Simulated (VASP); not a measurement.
# SnTeSe in VASP: single point with PBE+D3(BJ)

Aim: the single point of SnTeSe with PBE+D3(BJ).

Everything below comes from runs of VASP 6.6.1. Logs are shortened: lines on timing, memory, paths and dates and some standing lists are left out, and cuts for length are marked.

### 1 The cell of the first run

The cell holds a slab with vacuum, 3 atoms: a = 3.935 Å, b = 3.935 Å, c = 24.347 Å, α = 90.00°, β = 90.00°, γ = 120.00°.

### 2 Single point, PBE+D3(BJ)

File INCAR:

```
ALGO = Normal ; DIPOL = 0.5 0.5 0.529
EDIFF = 1E-6 ; ENCUT = 400
GGA = PE ; GGA_COMPAT = False
IDIPOL = 3 ; ISIF = 2
ISMEAR = 0 ; IVDW = 12
LASPH = True ; LCHARG = False
LDIPOL = True ; LREAL = False
LWAVE = False ; NBANDS = 20
NELM = 120 ; NELMDL = -8
PREC = Accurate ; SIGMA = 0.1
```

File KPOINTS:

```
k-points
0
Gamma
  9 9 1
```

File POSCAR:

```
SnTeSe
1.0
    3.9346204679      0.0000000000      0.0000000000
   -1.9673102339      3.4074812794      0.0000000000
    0.0000000000      0.0000000000     24.3465357870
Sn Se Te
1 1 1
Direct
    0.0000000000      0.0000000000      0.5252904934
    0.3333333333      0.6666666667      0.4609800750
    0.6666666667      0.3333333333      0.6015860291
```

Potentials or basis: VASP PAW PBE potentials, release 64 (Sn_d, Se, Te).

Command:

```sh
> cat potpaw_PBE.64/Sn_d/POTCAR potpaw_PBE.64/Se/POTCAR potpaw_PBE.64/Te/POTCAR > POTCAR
> mpirun -np 1 vasp_std > vasp.out
```

OUTCAR:

```text
EDIFF = 1E-6
   ENCUT = 400
   GGA = PE
   ISIF = 2
   ISMEAR = 0
   IVDW = 12
   LASPH = True
   LREAL = False
   NELM = 120
   NELMDL = -8
   PREC = Accurate
 IVDW          = 12

 ion  position               nearest neighbor table
   1  0.000  0.000  0.525-   2 2.76   2 2.76   2 2.76   3 2.93   3 2.93   3 2.93
   2  0.333  0.667  0.461-   1 2.76   1 2.76   1 2.76
   3  0.667  0.333  0.602-   1 2.93   1 2.93   1 2.93

  LATTYP: Found a hexagonal cell.
 ALAT       =     3.9346204679
 C/A-ratio  =     6.1877723622

  Lattice vectors:

 A1 = (   3.9346204679,   0.0000000000,   0.0000000000)
 A2 = (  -1.9673102339,   3.4074812794,   0.0000000000)
 A3 = (   0.0000000000,   0.0000000000,  24.3465357870)

Analysis of symmetry for initial positions (statically):
=====================================================================
 Subroutine PRICEL returns:
 Original cell was already a primitive cell.

 Routine SETGRP: Setting up the symmetry group for a
 hexagonal supercell.

 Subroutine GETGRP returns: Found  6 space group operations
 (whereof  6 operations were pure point group operations)
 out of a pool of 24 trial point group operations.

The static configuration has the point symmetry C_3v.

Analysis of symmetry for dynamics (positions and initial velocities):
=====================================================================
 Subroutine PRICEL returns:
 Original cell was already a primitive cell.

 Routine SETGRP: Setting up the symmetry group for a
 hexagonal supercell.

 Subroutine GETGRP returns: Found  6 space group operations
 (whereof  6 operations were pure point group operations)
 out of a pool of 24 trial point group operations.

The dynamic configuration has the point symmetry C_3v.

 Subroutine INISYM returns: Found  6 space group operations
 (whereof  6 operations are pure point group operations),
 and found     1 'primitive' translations

----------------------------------------------------------------------------------------

                                     Primitive cell

  volume of cell :     326.4175

  direct lattice vectors                    reciprocal lattice vectors
     3.934620468  0.000000000  0.000000000     0.254154119  0.146735949  0.000000000
    -1.967310234  3.407481279  0.000000000     0.000000000  0.293471898  0.000000000
     0.000000000  0.000000000 24.346535787     0.000000000  0.000000000  0.041073605

  length of vectors
     3.934620468  3.934620468 24.346535787     0.293471898  0.293471898  0.041073605

  position of ions in fractional coordinates (direct lattice)
     0.000000000  0.000000000  0.525290493
     0.333333333  0.666666667  0.460980075
     0.666666667  0.333333333  0.601586029

  ion indices of the primitive-cell ions
   primitive index   ion index
                 1           1
                 2           2
                 3           3

----------------------------------------------------------------------------------------

 KPOINTS: k-points

Automatic generation of k-mesh.
 Grid dimensions read from file:
 generate k-points for:    9    9    1

 Generating k-lattice:

  Cartesian coordinates                     Fractional coordinates (reciprocal lattice)
     0.028239347  0.016303994  0.000000000     0.111111111  0.000000000  0.000000000
     0.000000000  0.032607989  0.000000000     0.000000000  0.111111111  0.000000000
     0.000000000  0.000000000  0.041073605     0.000000000  0.000000000  1.000000000

  Length of vectors
     0.032607989  0.032607989  0.041073605

  Shift w.r.t. Gamma in fractional coordinates (k-lattice)
     0.000000000  0.000000000  0.000000000

 Subroutine IBZKPT returns following result:
 ===========================================

 Found     12 irreducible k-points:

 Following reciprocal coordinates:
            Coordinates               Weight
  0.000000  0.000000  0.000000      1.000000
  0.111111  0.000000  0.000000      6.000000
  0.222222 -0.000000  0.000000      6.000000
  0.333333  0.000000  0.000000      6.000000
  0.444444 -0.000000  0.000000      6.000000
  0.111111  0.111111  0.000000      6.000000
  0.222222  0.111111  0.000000     12.000000
  0.333333  0.111111  0.000000     12.000000
  0.444444  0.111111  0.000000      6.000000
  0.222222  0.222222  0.000000      6.000000
  0.333333  0.222222  0.000000     12.000000
  0.333333  0.333333  0.000000      2.000000
   k-points           NKPTS =     12   k-points in BZ     NKDIM =     12   number of bands    NBANDS=     20
   number of dos      NEDOS =    301   number of ions     NIONS =      3
   total plane-waves  NPLWV = 125440
   dimension x,y,z NGX =    28 NGY =   28 NGZ =  160
   dimension x,y,z NGXF=    56 NGYF=   56 NGZF=  320
   ions per type =               1   1   1
   NGX,Y,Z   is equivalent  to a cutoff of  11.83, 11.83, 10.93 a.u.
   NGXF,Y,Z  is equivalent  to a cutoff of  23.66, 23.66, 21.85 a.u.
 SYSTEM =  unknown system
   PREC   = accura    normal or accurate (medium, high low for compatibility)
   ISTART =      0    job   : 0-new  1-cont  2-samecut
   ICHARG =      2    charge: 1-file 2-atom 10-const
   ISPIN  =      1    spin polarized calculation?
   LNONCOLLINEAR =      F non collinear calculations
   LSORBIT =      F    spin-orbit coupling
   LASPH  =      T    aspherical Exc in radial PAW
   ENCUT  =  400.0 eV  29.40 Ry    5.42 a.u.   6.42  6.42 39.70*2*pi/ulx,y,z
   NELM   =    120;   NELMIN=  2; NELMDL= -8     # of ELM steps
   EDIFF  = 0.1E-05   stopping-criterion for ELM
   LREAL  =      F    real-space projection
   EDIFFG = 0.1E-04   stopping-criterion for IOM
   NSW    =      0    number of steps for IOM
   IBRION =     -1    ionic relax: 0-MD 1-quasi-New 2-CG
   NFREE  =      0    steps in history (QN), initial steepest desc. (CG)
   ISIF   =      2    stress and relaxation
   ISYM   =      2    0-nonsym 1-usesym 2-fastsym
   POTIM  = 0.5000    time-step for ionic-motion
   TEBEG  =    0.0;   TEEND  =   0.0 temperature during run
   PSTRESS=    0.0 pullay stress
   NELECT =      26.0000    total number of electrons
   NUPDOWN=      -1.0000    fix difference up-down
   EMIN   =  10.00;   EMAX   =-10.00  energy-range for DOS
   EFERMI =   0.00;   METHOD = LEGACY
   ISMEAR =     0;   SIGMA  =   0.10  broadening in eV -4-tet -1-fermi 0-gaus
   EFERMI_NEDOS =   21; number of points for ismear=-14 and -15
   IALGO  =     38    algorithm
   IMIX   =      4    mixing-type and parameters
     AMIX     =   0.40;   BMIX     =  1.00
     AMIX_MAG =   1.60;   BMIX_MAG =  1.00
  volume/ion in A,a.u.               =     108.81       734.26
  Fermi-wavevector in a.u.,A,eV,Ry     =   0.704382  1.331089  6.750581  0.496154
  Thomas-Fermi vector in A             =   1.789608
   LORBIT       =      0    0 simple, 1 ext, 2 COOP (PROOUT), +10 PAW based schemes
   GGA     = PE    functional components
   LHFCALC =     F    Hartree Fock is set to
   AEXX    =    0.0000 exact exchange contribution
   IVDW    =    12    specifies the selected vdW correction
   LEPSILON=     F    determine dielectric tensor
   LRPA    =     F    only Hartree local field effects (RPA)
 non-spin polarized calculation
 Gauss-broadening in eV      SIGMA  =   0.10
  energy-cutoff  :      400.00
  volume of cell :      326.42
 maximum number of plane-waves:      5975
 NGX is ok and might be reduce to    28
   NGX = 13   NGY = 13   NGZ = 79

 dipolmoment           0.000000      0.000000      0.012621 electrons x Angstroem

 number of electron      26.0000000 magnetization

 dipolmoment           0.000000      0.000000     -0.028303 electrons x Angstroem

 Free energy of the ion-electron system (eV)
  ---------------------------------------------------
  ext. energy  EPLUGINS =         0.00000000
  ---------------------------------------------------
  free energy    TOTEN  =       -11.00822792 eV

  energy without entropy =      -11.00282900  energy(sigma->0) =      -11.00552846

 E-fermi :  -2.3342     XC(G=0):  -2.9490

 val. band max:       -2.4515899118   @ k =   0.4444  -0.0000   0.0000
 cond. band min:      -2.3101673237   @ k =   0.1111   0.0000   0.0000
 fundamental gap:      0.1414225881
 Fermi energy:        -2.3342209865

 k-point     1 :       0.0000    0.0000    0.0000
  band No.  band energies     occupation
      1     -24.0172      2.00000
      2     -24.0172      2.00000
      3     -23.9812      2.00000
      4     -23.9769      2.00000
      5     -23.9769      2.00000
      6     -15.9170      2.00000
[... 12 lines left out ...]
     19       2.5934      0.00000
     20       2.9419      0.00000

 k-point     2 :       0.1111    0.0000    0.0000
  band No.  band energies     occupation
      1     -24.0202      2.00000
      2     -24.0138      2.00000
      3     -23.9798      2.00000
      4     -23.9782      2.00000
      5     -23.9768      2.00000
      6     -15.8151      2.00000
[... 12 lines left out ...]
     19       2.7746      0.00000
     20       3.1460      0.00000

 k-point     3 :       0.2222   -0.0000    0.0000
  band No.  band energies     occupation
      1     -24.0289      2.00000
      2     -24.0063      2.00000
      3     -23.9850      2.00000
      4     -23.9753      2.00000
      5     -23.9718      2.00000
      6     -15.5318      2.00000
[... 12 lines left out ...]
     19       3.2387      0.00000
     20       3.4991      0.00000

 k-point     4 :       0.3333    0.0000    0.0000
  band No.  band energies     occupation
      1     -24.0399      2.00000
      2     -24.0004      2.00000
      3     -23.9903      2.00000
      4     -23.9709      2.00000
      5     -23.9638      2.00000
      6     -15.1503      2.00000
[... 12 lines left out ...]
     19       3.5595      0.00000
     20       4.0346      0.00000

 k-point     5 :       0.4444   -0.0000    0.0000
  band No.  band energies     occupation
      1     -24.0475      2.00000
      2     -23.9983      2.00000
      3     -23.9935      2.00000
      4     -23.9662      2.00000
      5     -23.9584      2.00000
      6     -14.8503      2.00000
[... 12 lines left out ...]
     19       4.4381      0.00000
     20       4.9763      0.00000

 k-point     6 :       0.1111    0.1111    0.0000
  band No.  band energies     occupation
      1     -24.0251      2.00000
      2     -24.0095      2.00000
      3     -23.9826      2.00000
      4     -23.9776      2.00000
      5     -23.9730      2.00000
      6     -15.6220      2.00000
[... 12 lines left out ...]
     19       3.1065      0.00000
     20       3.5254      0.00000

 k-point     7 :       0.2222    0.1111    0.0000
  band No.  band energies     occupation
      1     -24.0332      2.00000
      2     -24.0048      2.00000
      3     -23.9868      2.00000
      4     -23.9756      2.00000
      5     -23.9655      2.00000
      6     -15.2855      2.00000
[... 12 lines left out ...]
     19       3.5240      0.00000
     20       3.8193      0.00000

 k-point     8 :       0.3333    0.1111    0.0000
  band No.  band energies     occupation
      1     -24.0414      2.00000
      2     -24.0023      2.00000
      3     -23.9904      2.00000
      4     -23.9706      2.00000
      5     -23.9597      2.00000
      6     -14.9320      2.00000
[... 12 lines left out ...]
     19       4.0927      0.00000
     20       4.6167      0.00000

 k-point     9 :       0.4444    0.1111    0.0000
  band No.  band energies     occupation
      1     -24.0448      2.00000
      2     -24.0018      2.00000
      3     -23.9917      2.00000
      4     -23.9674      2.00000
      5     -23.9580      2.00000
      6     -14.7714      2.00000
[... 12 lines left out ...]
     19       5.0572      0.00000
     20       5.2025      0.00000

 k-point    10 :       0.2222    0.2222    0.0000
  band No.  band energies     occupation
      1     -24.0351      2.00000
      2     -24.0075      2.00000
      3     -23.9864      2.00000
      4     -23.9756      2.00000
      5     -23.9600      2.00000
      6     -14.9668      2.00000
[... 12 lines left out ...]
     19       4.0610      0.00000
     20       4.2375      0.00000

 k-point    11 :       0.3333    0.2222    0.0000
  band No.  band energies     occupation
      1     -24.0355      2.00000
      2     -24.0106      2.00000
      3     -23.9857      2.00000
      4     -23.9731      2.00000
      5     -23.9587      2.00000
      6     -14.7300      2.00000
[... 12 lines left out ...]
     19       4.8210      0.00000
     20       5.1677      0.00000

 k-point    12 :       0.3333    0.3333    0.0000
  band No.  band energies     occupation
      1     -24.0278      2.00000
      2     -24.0191      2.00000
      3     -23.9787      2.00000
      4     -23.9785      2.00000
      5     -23.9594      2.00000
      6     -14.6481      2.00000
[... 12 lines left out ...]
     19       5.2760      0.00000
     20       5.5173      0.00000

------------------------ aborting loop because EDIFF is reached ----------------------------------------

 vacuum level on the upper side and lower side of the slab       (xc-potential included)        -0.268         0.179

 Edisp (eV)   -0.82088

 E8    (eV) :    -0.3952

  FORCE on cell =-STRESS in cart. coord.  units (eV):
  Direction    XX          YY          ZZ          XY          YZ          ZX
  --------------------------------------------------------------------------------------
  -------------------------------------------------------------------------------------
  Total      -0.06457    -0.06457     0.15134    -0.00000     0.00000     0.00000
  in kB      -0.31692    -0.31692     0.74285    -0.00000     0.00000     0.00000
  external pressure =        0.04 kB  Pullay stress =        0.00 kB

 VOLUME and BASIS-vectors are now :
 -----------------------------------------------------------------------------
  energy-cutoff  :      400.00
  volume of cell :      326.42
      direct lattice vectors                 reciprocal lattice vectors
     3.934620468  0.000000000  0.000000000     0.254154119  0.146735949  0.000000000
    -1.967310234  3.407481279  0.000000000     0.000000000  0.293471898  0.000000000
     0.000000000  0.000000000 24.346535787     0.000000000  0.000000000  0.041073605

 POSITION                                       TOTAL-FORCE (eV/Angst)
 -----------------------------------------------------------------------------------
      0.00000      0.00000     12.78900        -0.000000     -0.000000     -0.083667
     -0.00000      2.27165     11.22327         0.000000     -0.000000     -0.007008
      1.96731      1.13583     14.64654         0.000000      0.000000      0.090675
 -----------------------------------------------------------------------------------
    total drift:                               -0.000000      0.000000     -0.000196

  FREE ENERGIE OF THE ION-ELECTRON SYSTEM (eV)
  ---------------------------------------------------
  free  energy   TOTEN  =       -11.8291053660 eV

  energy  without entropy=      -11.8237064449  energy(sigma->0) =      -11.82640591

 vacuum level on the upper side and lower side of the slab         2.510         2.918
```

Wall time 77 s (1 thread of Intel Xeon Platinum 8559C (Emerald Rapids), shared host); peak memory 0.37 GiB.

Results:

```
Free energy                : -11.8291 eV
Largest force              : 0.091 eV/Å
Band gap on the k mesh     : zero (band 13 reaches -2.22 eV, above the bottom of band 14 at -2.45 eV)
Dispersion energy per atom : -0.274 eV
```

Forces in eV/Å, atoms in the order of the input:
```
Sn   0.000  0.000 -0.084
Se   0.000  0.000 -0.007
Te   0.000  0.000  0.091
```

Caveat: spin-orbit coupling is left out, which moves the levels of the heavy elements.
